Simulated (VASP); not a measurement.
BeH2: relaxation of cell and atoms with PBE

The system is BeH2.

```
CELL_PARAMETERS angstrom
-1.34674 2.01783 2.16938
1.34674 -2.01783 2.16938
1.34674 2.01783 -2.16938
ATOMIC_POSITIONS crystal
Be 0.50000 0.50000 0.00000
H 0.16663 0.50000 0.66663
H 0.83337 0.50000 0.33337
```

The cell was generated, and may not be a known phase.

```
Program                : VASP 6.6.1
Task                   : relaxation of cell and atoms
Functional             : PBE
Potentials or basis    : VASP PAW PBE potentials, release 64 (Be, H_h)
Cutoff                 : 1230 eV
k mesh                 : 6 × 6 × 6
Occupations            : gaussian, width 0.15 eV
Spin                   : no spin polarisation
Dipole correction      : no
Further INCAR settings : ALGO = Normal; EDIFF = 1e-07; IBRION = 2; EDIFFG = -0.08; NSW = 36; ISIF = 3
```

- Relaxed volume: 13.88 Å³/atom
- Relaxed cell: a = 3.905 Å, b = 3.905 Å, c = 3.905 Å, α = 128.44°, β = 94.90°, γ = 107.04°
- Space group after relaxing (to 0.1 Å): Immm (No. 71)
- Energy gained by relaxing: 166.2 meV/atom
- Ionic steps: 14
- Pressure after relaxing: 0.1 GPa
- Largest force after relaxing: 0.068 eV/Å
- Band gap on the k mesh: 2.68 eV (least direct gap 3.36 eV)

Forces on the atoms (eV/Å):
```
Be   0.000  0.000  0.000
H    0.000 -0.068  0.000
H    0.000  0.068  0.000
```

Stress tensor (GPa, compression positive):
```
 0.70  0.00  0.00
 0.00 -0.54  0.00
 0.00  0.00  0.20
```

The path:
```
step  energy change (eV)  largest force (eV/Å)  pressure (GPa)  volume (Å³)
   1              0.0000                0.7382            8.28        23.58
   2             -0.1790                0.9538            3.02        24.97
   3             -0.2490                1.1366           -1.23        26.52
   4             -0.3809                0.3770            1.95        27.34
   5             -0.4018                0.1039            3.80        27.75
   6             -0.4020                0.1742            4.07        27.80
   7             -0.4329                0.1168            2.74        29.33
   8             -0.4585                0.0140            1.18        32.10
   9             -0.4623                0.0370            0.67        33.39
  10             -0.4630                0.0619            0.45        34.03
  11             -0.4751                0.2513            1.42        35.71
  12             -0.4753                0.3167            1.61        36.05
  13             -0.4842                0.2523            1.17        37.40
  14             -0.4987                0.0679            0.12        41.64
```

Final structure:
```cif
data_structure
_symmetry_space_group_name_H-M 'P 1'
_symmetry_Int_Tables_number 1
_cell_length_a 3.9046
_cell_length_b 3.9046
_cell_length_c 3.9046
_cell_angle_alpha 128.436
_cell_angle_beta 94.897
_cell_angle_gamma 107.038
_cell_volume 41.64
loop_
_atom_site_label
_atom_site_type_symbol
_atom_site_fract_x
_atom_site_fract_y
_atom_site_fract_z
_atom_site_occupancy
Be1 Be 0.50000 0.50000 0.00000 1
H1 H 0.24720 0.50000 0.74720 1
H2 H 0.75280 0.50000 0.25280 1
```

Levels at points of the mesh, in eV from the valence-band top:
```tsv
k point	band 1	band 2	band 3	band 4	band 5	band 6
(0.00, 0.00, 0.00)	-4.27	0.00	7.34	9.15	10.05	10.88
(0.50, 0.00, 0.00)	-2.41	-2.08	5.42	8.40	8.44	12.27
(0.00, 0.50, 0.00)	-1.82	-0.68	2.68	6.57	8.30	9.50
(0.50, 0.50, 0.00)	-1.51	-1.51	4.08	6.59	8.44	10.80
(0.50, 0.50, 0.50)	-2.12	-0.91	3.96	4.28	7.53	10.99
```

Run time: 3.9 min on 1 thread of Intel(R) Xeon(R) Platinum 8375C CPU @ 2.90GHz (Ice Lake), on a shared host, peak memory 0.25 GiB.

Caveat: the k points lie up to 0.37 Å⁻¹ apart in the final cell; the volume moved by over 15 % at a fixed basis, so the end points are rough; the relaxation stopped at a loose force limit of 0.08 eV/Å, so its end isn't a converged minimum. A k mesh can miss the band edges.
